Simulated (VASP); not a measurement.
Input of a VASP 6.6.1 run:

Contents of INCAR:

```
SYSTEM = AlGaN2
ALGO     = Normal         ! electronic algorithm
EDIFF    = 1E-6           ! SCF threshold, eV
ENCUT    = 520            ! plane-wave cutoff, eV
ISIF     = 2              ! what is computed and relaxed
ISMEAR   = 0              ! smearing method
LASPH    = .True.         ! aspherical terms in the spheres
LCHARG   = .False.        ! write CHGCAR
LREAL    = .False.        ! projectors in reciprocal space
LWAVE    = .False.        ! write WAVECAR
NBANDS   = 21             ! bands
NELM     = 100            ! most SCF steps
PREC     = Accurate       ! precision mode
SIGMA    = 0.02           ! smearing width, eV
```

File KPOINTS:

```
k-points
0
Gamma
  8 8 6
  0 0 0
```

POSCAR

```
AlGaN2
1.0
    3.1775921963      0.0000000000      0.0000000000
    0.0000000000      3.1224507741      0.0000000000
    0.0000000000      0.0000000000      4.3282169515
Al Ga N
1 1 2
Direct
    0.5000000000      0.5000000000      0.4987821913
    0.0000000000      0.0000000000     -0.0014399504
    0.5000000000      0.0000000000      0.7410152348
    0.0000000000      0.5000000000      0.2616425243
```

Potentials or basis: VASP PAW LDA potentials, release 64 (Al, Ga_d, N).

Command:

```sh
$ cat potpaw_LDA.64/Al/POTCAR potpaw_LDA.64/Ga_d/POTCAR potpaw_LDA.64/N/POTCAR > POTCAR
$ mpirun -np 1 vasp_std > vasp.out
```

Question: What does it give for the largest force?

Answer: 0.033 eV/Å.

Question: What does it give for the band gap on the k mesh?

Answer: 2.95 eV.

Question: Predict the pressure.

Answer: -1.1 GPa.

Stress tensor (GPa, compression positive):
```
-5.06  0.00  0.00
 0.00  0.88  0.00
 0.00  0.00  0.83
```

Caveat: the cell differs from its parent crystal (uniaxial strain along a: +2.0 %, then relaxed in part); the stress differs along the axes, from -5 to 1 GPa. A k mesh can miss the band edges.

Cost: the LDA single point behind this (4 atoms in its input) took 96 s of wall time on one MPI rank of Intel Xeon 8259CL. The host was shared, so the time is rough.
